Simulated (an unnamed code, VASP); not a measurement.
MgS in VASP and in the unnamed code

```xyz
2
Lattice="0.0000 2.7317 2.7317 2.7317 0.0000 2.7317 2.7317 2.7317 0.0000" Properties=species:S:1:pos:R:3 pbc="T T T"
Mg    0.0000    0.0000    0.0000
S     2.7317    2.7317    2.7317
```

Change from the starting cell: strain +0.050 along x and y, +0.050 along z, atoms carried along.

Alike in both runs: task single point; functional PBE; k mesh 8 × 8 × 8; occupations gaussian, width 0.05 eV; no spin polarisation.

|  | VASP | unnamed code |
| --- | --- | --- |
| version | VASP 6.6.1 | unnamed code |
| potentials or method | VASP PAW PBE potentials, release 64 (Mg, S) | scalar-relativistic, plane waves, PAW |
| plane-wave cutoff (eV) | 600 | 420 |
| valence electrons in the cell | 8 | 16 |

```tsv
	VASP	unnamed code	unnamed code less VASP
gap on the k mesh at the Fermi level (eV)	2.44	2.46	+0.021
least direct gap on the mesh (eV)	2.66	2.67	+0.015
pressure (GPa)	-7.6	-7.4	+0.22
```

VASP's potentials hold 8 valence electrons a cell and the unnamed code's 16, so a difference there can come from the potentials and not from the codes.

Cost of the runs:

- unnamed code: 0.65 s of wall time on 1 thread of a virtual AMD Turin (Zen 5), started by `dft run input.yaml --threads 1 --pin off --max-ram 2560MiB --backend cpu --events-out ev --progress --plain --runs-dir out`.

Each run was timed once on a shared host, so it is rough. A time includes anything else that the run computed. The unnamed code was a development build. These times show the scale of the cost.
